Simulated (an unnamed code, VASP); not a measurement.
# H2CO2: VASP beside the unnamed code

File INCAR:

```
PREC = Accurate ; ENCUT = 520
EDIFF = 1E-6 ; ISMEAR = 0
SIGMA = 0.1 ; LREAL = F
LASPH = T ; NELM = 120
ALGO = Normal ; ISIF = 2
LWAVE = F ; LCHARG = F
LDIPOL = T ; IDIPOL = 3
DIPOL = 0.5 0.5 0.629 ; GGA = PE
IVDW = 12 ; NBANDS = 17
GGA_COMPAT = F ; NELMDL = -8
```

KPOINTS

```
regular mesh
0
Gamma
  3 3 1
```

Contents of POSCAR:

```
H2CO2
1.0
    6.0074565198      0.0000000000      0.0000000000
    0.0000000000      6.3633101388      0.0000000000
    0.0000000000      0.0000000000     27.8495132777
O C H
2 1 2
Direct
    0.6154838659      0.7372457341      0.6348589409
    0.7732875732      1.0290542162      0.6020967588
    0.7193895170      0.9195509390      0.6364392434
    0.5835242680      0.7047600476      0.5998407698
    0.7560566579      0.9678950348      0.6736889053
```

Input for the unnamed code:

```yaml
crystal:
  lattice:
    - [6.0074565198, 0.0, 0.0]
    - [0.0, 6.3633101388, 0.0]
    - [0.0, 0.0, 27.8495132777]
  atoms:
    - { symbol: O, position: [0.6154838659, 0.7372457341, 0.6348589409] }
    - { symbol: C, position: [0.719389517, 0.919550939, 0.6364392434] }
    - { symbol: O, position: [0.7732875732, 1.0290542162, 0.6020967588] }
    - { symbol: H, position: [0.583524268, 0.7047600476, 0.5998407698] }
    - { symbol: H, position: [0.7560566579, 0.9678950348, 0.6736889053] }
basis:
  ecutwfc: 420
kpoints:
  mp_grid: { grid: [3, 3, 1] }
hamiltonian:
  xc: pbe
  dispersion: d3bj
scf:
  occupations: { method: gaussian, width: 0.1 }
output:
  forces: true
  eigenvalues: true
  write_density: true
  volumetric_format: npy
efield:
  axis: 3
  dipole_correction: true
  ramp_width: 0.04
```

Alike in both runs: task single point; functional PBE; dispersion D3(BJ); k mesh 3 × 3 × 1; occupations gaussian, width 0.1 eV; no spin polarisation.

```csv
,VASP,unnamed code
version,VASP 6.6.1,unnamed code
potentials or method,"VASP PAW PBE potentials, release 64 (O, C, H)","scalar-relativistic, plane waves, PAW"
plane-wave cutoff (eV),520,420
valence electrons in the cell,18,18
```

|  | VASP | unnamed code | unnamed code less VASP |
| --- | --- | --- | --- |
| gap on the k mesh at the Fermi level (eV) | 5.20 | 5.21 | +0.001 |
| least direct gap on the mesh (eV) | 5.21 | 5.21 | +0.001 |
| rms of the force components (eV/Å) | 0.821 | 0.869 | +0.0483 |

How long it took:

|  | VASP | unnamed code |
| --- | --- | --- |
| wall time | not given | 2 s |
| run on | 1 core | 4 threads |
| processor | AMD EPYC (Zen 4) | AMD EPYC 9R14 (Zen 4) |
| launch command | `mpirun -np 1 vasp_std > vasp.out` | `dft run input.yaml --threads 4 --pin off --max-ram 12288MiB --backend cpu --events-out ev --progress --plain --runs-dir out` |

Each run was timed once on a shared host, so it is rough. A run may also have computed things that aren't shown. The unnamed code was a development build.
